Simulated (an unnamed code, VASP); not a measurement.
## NiO in VASP and in the unnamed code

The input INCAR:

```
SYSTEM = NiO
PREC = Accurate
ENCUT = 600
EDIFF = 1E-6
ISMEAR = 0
SIGMA = 0.041
LREAL = .False.
LASPH = .True.
NELM = 200
ALGO = Normal
ISIF = 2
LWAVE = .False.
LCHARG = .False.
ISPIN = 2
MAGMOM = 2 0
LORBIT = 11
LMAXMIX = 4
GGA = PE
NBANDS = 19
GGA_COMPAT = .False.
```

The input KPOINTS:

```
regular mesh
0
Gamma
  10 10 10
  0 0 0
```

The input POSCAR:

```
NiO
1.0
    0.0000000000      2.1014501300      2.1014501300
    2.1014501300      0.0000000000      2.1014501300
    2.1014501300      2.1014501300      0.0000000000
Ni O
1 1
Direct
    0.0000000000      0.0000000000      0.0000000000
    0.5000000000      0.5000000000      0.5000000000
```

Input for the unnamed code:

```yaml
crystal:
  lattice:
    - [0.0, 2.10145013, 2.10145013]
    - [2.10145013, 0.0, 2.10145013]
    - [2.10145013, 2.10145013, 0.0]
  atoms:
    - { symbol: Ni, position: [0.0, 0.0, 0.0], spin: 2.0 }
    - { symbol: O, position: [0.5, 0.5, 0.5] }
kpoints:
  mp_grid: { grid: [10, 10, 10], shift: [0, 0, 0] }
  band_path:
    path:
      - [0.0, 0.0, 0.0]
      - [0.5, 0.0, 0.5]
      - [0.625, 0.25, 0.625]
      - [0.375, 0.375, 0.75]
      - [0.0, 0.0, 0.0]
      - [0.5, 0.5, 0.5]
      - [0.5, 0.25, 0.75]
      - [0.5, 0.0, 0.5]
    npoints: 8
magnetization:
  spin_polarized: true
scf:
  occupations: { method: gaussian, width: 0.041 }
  lower_state_search: "off"
  max_iter: 200
hamiltonian:
  pseudopotentials: { kind: paw }
  xc: pbe
basis:
  ecutwfc: 420
  fft_grid_basis: typed
output:
  forces: true
  stress: true
  eigenvalues: true
  bader: true
  populations: true
  elf: true
  write_potential: true
  volumetric_format: npy
  dos:
    e_range: [-12, 8]
    de: 0.05
    projected: { site_lists: { Ni: [Ni], O: [O] } }
checkpoint:
  read: saved_state
```

Alike in both runs: task single point; functional PBE; k mesh 10 × 10 × 10; occupations gaussian, width 0.041 eV; collinear spin.

|  | VASP | unnamed code |
| --- | --- | --- |
| version | VASP 6.6.1 | unnamed code |
| potentials or method | VASP PAW PBE potentials, release 64 (Ni, O), cutoff 600 eV | PAW plane waves |
| valence electrons in the cell | 16 | 24 |

```tsv
	VASP	unnamed code	unnamed code less VASP
pressure (GPa)	1.4	1.9	+0.53
net moment per atom (μB)	0.89	0.90	+0.013
size of the moment on the site where the two differ most (μB)	0.27	0.29	+0.021
```

Site moments also hang on the region over which each program counts them. The functional is the same, so the differences come from potentials, cutoffs and numerics. VASP's potentials hold 16 valence electrons a cell and the unnamed code's 24, so a difference there can come from the potentials and not from the codes.
